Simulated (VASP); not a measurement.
# MgCd2Se (P-4m2) in VASP: single point with PBE

Aim: the single point of MgCd2Se with PBE.

Everything below comes from runs of VASP 6.6.1. Logs are shortened: lines on timing, memory, paths and dates and some standing lists are left out, and cuts for length are marked.

## 1. The cell of the first run

It takes space group P-4m2 (No. 115, tetragonal). The conventional cell has a = 4.001 Å, b = 4.001 Å, c = 7.982 Å, α = 90.00°, β = 90.00°, γ = 90.00°. Mg (site symmetry -4m2) has 4 Cd at 2.97 Å and 4 Mg at 4.00 Å within 4.1 Å. Within 3.5 Å of Cd (site symmetry 2mm) lie 2 Se at 2.68 Å and 2 Mg at 2.97 Å. Se (site symmetry -4m2) has 4 Cd at 2.68 Å within 3.5 Å.

The cell was generated, and may not be a known phase.

## 2. Single point, PBE

The input, INCAR:

```
SYSTEM = MgCd2Se
PREC     = Accurate       ! precision mode
ENCUT    = 600            ! plane-wave cutoff, eV
EDIFF    = 1E-6           ! SCF threshold, eV
ISMEAR   = 0              ! smearing method
SIGMA    = 0.2            ! smearing width, eV
LREAL    = .False.        ! projectors in reciprocal space
LASPH    = .True.         ! aspherical terms in the spheres
NELM     = 120            ! most SCF steps
ALGO     = Normal         ! electronic algorithm
ISIF     = 2              ! what is computed and relaxed
LWAVE    = .False.        ! write WAVECAR
LCHARG   = .False.        ! write CHGCAR
GGA      = PE             ! functional
NBANDS   = 24             ! bands
GGA_COMPAT= .False.
```

The input, KPOINTS:

```
regular mesh
0
Gamma
  5 5 3
  0 0 0
```

The input, POSCAR:

```
MgCd2Se
1.0
    4.0005582400      0.0000000000      0.0000000000
    0.0000000000      4.0005582400      0.0000000000
    0.0000000000      0.0000000000      7.9815742174
Mg Cd Se
1 2 1
Direct
    0.5000000000      0.5000000000      0.5000000000
    0.0000000000      0.5000000000      0.2242922620
    0.5000000000      0.0000000000      0.7757077380
    0.0000000000      0.0000000000      0.0000000000
```

Potentials or basis: VASP PAW PBE potentials, release 64 (Mg, Cd, Se).

On the command line:

```console
cat potpaw_PBE.64/Mg/POTCAR potpaw_PBE.64/Cd/POTCAR potpaw_PBE.64/Se/POTCAR > POTCAR
mpirun -np 1 vasp_std > vasp.out
```

OUTCAR:

```text
SYSTEM = MgCd2Se
   PREC = Accurate
   ENCUT = 600
   EDIFF = 1E-6
   ISMEAR = 0
   LREAL = .False.
   LASPH = .True.
   NELM = 120
   ISIF = 2
   GGA = PE

 ion  position               nearest neighbor table
   1  0.500  0.500  0.500-   2 2.97   3 2.97   3 2.97   2 2.97
   2  0.000  0.500  0.224-   4 2.68   4 2.68   1 2.97   1 2.97
   3  0.500  0.000  0.776-   4 2.68   4 2.68   1 2.97   1 2.97
   4  0.000  0.000  0.000-   2 2.68   3 2.68   2 2.68   3 2.68

  LATTYP: Found a simple tetragonal cell.
 ALAT       =     4.0005582400
 C/A-ratio  =     1.9951151161

  Lattice vectors:

 A1 = (   4.0005582400,   0.0000000000,   0.0000000000)
 A2 = (   0.0000000000,   4.0005582400,   0.0000000000)
 A3 = (   0.0000000000,   0.0000000000,   7.9815742174)

Analysis of symmetry for initial positions (statically):
=====================================================================
 Subroutine PRICEL returns:
 Original cell was already a primitive cell.

 Routine SETGRP: Setting up the symmetry group for a
 simple tetragonal supercell.

 Subroutine GETGRP returns: Found  8 space group operations
 (whereof  8 operations were pure point group operations)
 out of a pool of 16 trial point group operations.

The static configuration has the point symmetry D_2d.

Analysis of symmetry for dynamics (positions and initial velocities):
=====================================================================
 Subroutine PRICEL returns:
 Original cell was already a primitive cell.

 Routine SETGRP: Setting up the symmetry group for a
 simple tetragonal supercell.

 Subroutine GETGRP returns: Found  8 space group operations
 (whereof  8 operations were pure point group operations)
 out of a pool of 16 trial point group operations.

The dynamic configuration has the point symmetry D_2d.

 Subroutine INISYM returns: Found  8 space group operations
 (whereof  8 operations are pure point group operations),
 and found     1 'primitive' translations

----------------------------------------------------------------------------------------

                                     Primitive cell

  volume of cell :     127.7408

  direct lattice vectors                    reciprocal lattice vectors
     4.000558240  0.000000000  0.000000000     0.249965115  0.000000000  0.000000000
     0.000000000  4.000558240  0.000000000     0.000000000  0.249965115  0.000000000
     0.000000000  0.000000000  7.981574217     0.000000000  0.000000000  0.125288567

  length of vectors
     4.000558240  4.000558240  7.981574217     0.249965115  0.249965115  0.125288567

  position of ions in fractional coordinates (direct lattice)
     0.500000000  0.500000000  0.500000000
     0.000000000  0.500000000  0.224292262
     0.500000000  0.000000000  0.775707738
     0.000000000  0.000000000  0.000000000

  ion indices of the primitive-cell ions
   primitive index   ion index
                 1           1
                 2           2
                 3           3
                 4           4

----------------------------------------------------------------------------------------

 KPOINTS: regular mesh

Automatic generation of k-mesh.
 Grid dimensions read from file:
 generate k-points for:    5    5    3

 Generating k-lattice:

  Cartesian coordinates                     Fractional coordinates (reciprocal lattice)
     0.049993023  0.000000000  0.000000000     0.200000000  0.000000000  0.000000000
     0.000000000  0.049993023  0.000000000     0.000000000  0.200000000  0.000000000
     0.000000000  0.000000000  0.041762856     0.000000000  0.000000000  0.333333333

  Length of vectors
     0.049993023  0.049993023  0.041762856

  Shift w.r.t. Gamma in fractional coordinates (k-lattice)
     0.000000000  0.000000000  0.000000000

 Subroutine IBZKPT returns following result:
 ===========================================

 Found     12 irreducible k-points:

 Following reciprocal coordinates:
            Coordinates               Weight
  0.000000  0.000000  0.000000      1.000000
  0.200000  0.000000  0.000000      4.000000
  0.400000  0.000000  0.000000      4.000000
  0.200000  0.200000  0.000000      4.000000
  0.400000  0.200000  0.000000      8.000000
  0.400000  0.400000  0.000000      4.000000
  0.000000  0.000000  0.333333      2.000000
  0.200000  0.000000  0.333333      8.000000
  0.400000  0.000000  0.333333      8.000000
  0.200000  0.200000  0.333333      8.000000
  0.400000  0.200000  0.333333     16.000000
  0.400000  0.400000  0.333333      8.000000
   k-points           NKPTS =     12   k-points in BZ     NKDIM =     12   number of bands    NBANDS=     24
   number of dos      NEDOS =    301   number of ions     NIONS =      4
   total plane-waves  NPLWV =  65536
   dimension x,y,z NGX =    32 NGY =   32 NGZ =   64
   dimension x,y,z NGXF=    64 NGYF=   64 NGZF=  128
   ions per type =               1   2   1
   NGX,Y,Z   is equivalent  to a cutoff of  13.30, 13.30, 13.33 a.u.
   NGXF,Y,Z  is equivalent  to a cutoff of  26.60, 26.60, 26.66 a.u.
 SYSTEM =  MgCd2Se
   PREC   = accura    normal or accurate (medium, high low for compatibility)
   ISTART =      0    job   : 0-new  1-cont  2-samecut
   ICHARG =      2    charge: 1-file 2-atom 10-const
   ISPIN  =      1    spin polarized calculation?
   LNONCOLLINEAR =      F non collinear calculations
   LSORBIT =      F    spin-orbit coupling
   LASPH  =      T    aspherical Exc in radial PAW
   ENCUT  =  600.0 eV  44.10 Ry    6.64 a.u.   7.99  7.99 15.94*2*pi/ulx,y,z
   NELM   =    120;   NELMIN=  2; NELMDL= -5     # of ELM steps
   EDIFF  = 0.1E-05   stopping-criterion for ELM
   LREAL  =      F    real-space projection
   EDIFFG = 0.1E-04   stopping-criterion for IOM
   NSW    =      0    number of steps for IOM
   IBRION =     -1    ionic relax: 0-MD 1-quasi-New 2-CG
   NFREE  =      0    steps in history (QN), initial steepest desc. (CG)
   ISIF   =      2    stress and relaxation
   ISYM   =      2    0-nonsym 1-usesym 2-fastsym
   POTIM  = 0.5000    time-step for ionic-motion
   TEBEG  =    0.0;   TEEND  =   0.0 temperature during run
   PSTRESS=    0.0 pullay stress
   NELECT =      32.0000    total number of electrons
   NUPDOWN=      -1.0000    fix difference up-down
   EMIN   =  10.00;   EMAX   =-10.00  energy-range for DOS
   EFERMI =   0.00;   METHOD = LEGACY
   ISMEAR =     0;   SIGMA  =   0.20  broadening in eV -4-tet -1-fermi 0-gaus
   EFERMI_NEDOS =   21; number of points for ismear=-14 and -15
   IALGO  =     38    algorithm
   IMIX   =      4    mixing-type and parameters
     AMIX     =   0.40;   BMIX     =  1.00
     AMIX_MAG =   1.60;   BMIX_MAG =  1.00
  volume/ion in A,a.u.               =      31.94       215.51
  Fermi-wavevector in a.u.,A,eV,Ry     =   1.032004  1.950206 14.490656  1.065033
  Thomas-Fermi vector in A             =   2.166181
   LORBIT       =      0    0 simple, 1 ext, 2 COOP (PROOUT), +10 PAW based schemes
   GGA     = PE    functional components
   LHFCALC =     F    Hartree Fock is set to
   AEXX    =    0.0000 exact exchange contribution
   IVDW    =     0    specifies the selected vdW correction
   LEPSILON=     F    determine dielectric tensor
   LRPA    =     F    only Hartree local field effects (RPA)
 non-spin polarized calculation
 Gauss-broadening in eV      SIGMA  =   0.20
  energy-cutoff  :      600.00
  volume of cell :      127.74
 maximum number of plane-waves:      4284
 NGX is ok and might be reduce to    32
   NGX = 15   NGY = 15   NGZ = 31

 number of electron      32.0000008 magnetization

 Free energy of the ion-electron system (eV)
  ---------------------------------------------------
  ext. energy  EPLUGINS =         0.00000000
  ---------------------------------------------------
  free energy    TOTEN  =        -6.70572111 eV

  energy without entropy =       -6.67812322  energy(sigma->0) =       -6.69192216

 E-fermi :   0.6764     XC(G=0):  -8.2494

 val. band max:        0.4565082421   @ k =   0.4000   0.4000   0.0000
 cond. band min:       0.7176941590   @ k =   0.2000   0.2000   0.0000
 fundamental gap:      0.2611859169
 Fermi energy:         0.6763739383

 k-point     1 :       0.0000    0.0000    0.0000
  band No.  band energies     occupation
      1     -12.0196      2.00000
      2      -7.7358      2.00000
      3      -7.6084      2.00000
      4      -7.6084      2.00000
      5      -7.5406      2.00000
      6      -7.5215      2.00000
[... 16 lines left out ...]
     23       6.3028      0.00000
     24       6.4206      0.00000

 k-point     2 :       0.2000    0.0000    0.0000
  band No.  band energies     occupation
      1     -11.9477      2.00000
      2      -7.7016      2.00000
      3      -7.6463      2.00000
      4      -7.6004      2.00000
      5      -7.5430      2.00000
      6      -7.4967      2.00000
[... 16 lines left out ...]
     23       6.8067      0.00000
     24       7.4884      0.00000

 k-point     3 :       0.4000    0.0000    0.0000
  band No.  band energies     occupation
      1     -11.8275      2.00000
      2      -7.6715      2.00000
      3      -7.6507      2.00000
      4      -7.5902      2.00000
      5      -7.5882      2.00000
      6      -7.5064      2.00000
[... 16 lines left out ...]
     23       7.2921      0.00000
     24       7.5542      0.00000
[... 190 lines left out ...]
 k-point    11 :       0.4000    0.2000    0.3333
  band No.  band energies     occupation
      1     -11.7639      2.00000
      2      -7.6607      2.00000
      3      -7.6246      2.00000
      4      -7.5769      2.00000
      5      -7.5656      2.00000
      6      -7.5332      2.00000
[... 16 lines left out ...]
     23       6.7898      0.00000
     24       7.6586      0.00000

 k-point    12 :       0.4000    0.4000    0.3333
  band No.  band energies     occupation
      1     -11.6583      2.00000
      2      -7.6572      2.00000
      3      -7.6073      2.00000
      4      -7.5776      2.00000
      5      -7.5709      2.00000
      6      -7.5572      2.00000
[... 16 lines left out ...]
     23       6.0206      0.00000
     24       6.6382      0.00000

------------------------ aborting loop because EDIFF is reached ----------------------------------------

  FORCE on cell =-STRESS in cart. coord.  units (eV):
  Direction    XX          YY          ZZ          XY          YZ          ZX
  --------------------------------------------------------------------------------------
  -------------------------------------------------------------------------------------
  Total       -0.1230840     -0.1230840     -0.2913011      0.0000000      0.0000000      0.0000000
  in kB       -1.5437699     -1.5437699     -3.6536169      0.0000000      0.0000000      0.0000000
  external PRESSURE =      -2.2470522 kB  Pullay stress =       0.0000000 kB

 VOLUME and BASIS-vectors are now :
 -----------------------------------------------------------------------------
  energy-cutoff  :      600.00
  volume of cell :      127.74
      direct lattice vectors                 reciprocal lattice vectors
     4.000558240  0.000000000  0.000000000     0.249965115  0.000000000  0.000000000
     0.000000000  4.000558240  0.000000000     0.000000000  0.249965115  0.000000000
     0.000000000  0.000000000  7.981574217     0.000000000  0.000000000  0.125288567

 POSITION                                       TOTAL-FORCE (eV/Angst)
 -----------------------------------------------------------------------------------
      2.00028      2.00028      3.99079        -0.000000     -0.000000      0.000000
      0.00000      2.00028      1.79021        -0.000000      0.000000      0.043828
      2.00028      0.00000      6.19137        -0.000000      0.000000     -0.043828
      0.00000      0.00000      0.00000         0.000000      0.000000      0.000000
 -----------------------------------------------------------------------------------
    total drift:                                0.000000      0.000000      0.000000

  FREE ENERGIE OF THE ION-ELECTRON SYSTEM (eV)
  ---------------------------------------------------
  free  energy   TOTEN  =        -6.7057211056 eV

  energy  without entropy=       -6.6781232176  energy(sigma->0) =       -6.69192216
```

Run time: 42 s. Hardware: 1 thread of Intel Xeon (Emerald Rapids), shared host; peak memory 0.26 GiB.

What came out:

- Free energy: -6.7057 eV
- Pressure: -0.2 GPa
- Largest force: 0.044 eV/Å
- Band gap on the k mesh: zero (bands 16 and 17 overlap by 0.44 eV)

Forces in eV/Å, atoms in the order of the input:
```
Mg   0.000  0.000  0.000
Cd   0.000  0.000  0.044
Cd   0.000  0.000 -0.044
Se   0.000  0.000  0.000
```

Caveat: semilocal functionals underestimate gaps, and a narrow one can read as zero.

The gap in the log of VASP goes by the Fermi energy; the results here count the filled bands.